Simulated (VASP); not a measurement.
**GaP: single point with LDA**

System: GaP, a slab with vacuum.

```
Ga P
1.0
     3.83200    0.00000    0.00000
    -1.91600    3.31861    0.00000
     0.00000    0.00000   28.00000
Ga P
1 1
Cartesian
  0.0000 2.2124 14.0715
  1.9160 1.1062 13.9285
```

| Item | Value |
| --- | --- |
| Program | VASP 6.6.1 |
| Task | single point |
| Functional | LDA |
| Potentials or basis | VASP PAW LDA potentials, release 64 (Ga_d, P) |
| Cutoff | 400 eV |
| k mesh | 9 × 9 × 1 |
| Occupations | gaussian, width 0.02 eV |
| Spin | no spin polarisation |
| Dipole correction | yes |
| Further INCAR settings | ALGO = Normal; EDIFF = 1e-06; NBANDS = 16; NELMDL = -8 |

| Quantity | Value |
| --- | --- |
| Largest force | 0.068 eV/Å |
| Band gap on the k mesh | 1.67 eV (least direct gap 2.24 eV) |

Forces in eV/Å, atoms in the order of the input:
```
Ga   0.000  0.000  0.068
P    0.000  0.000 -0.068
```

Levels at points of the mesh, in eV from the valence-band top:
| k point | band 5 | band 6 | band 7 | band 8 | band 9 | band 10 | band 11 | band 12 | band 13 | band 14 |
| --- | --- | --- | --- | --- | --- | --- | --- | --- | --- | --- |
| (0.00, 0.00, 0.00) | -14.70 | -11.41 | -2.39 | -0.71 | -0.71 | 1.67 | 4.18 | 4.64 | 4.64 | 5.24 |

It took 2.1 min on 1 thread of Intel Xeon 8481C (shared host), peak memory 0.31 GiB.
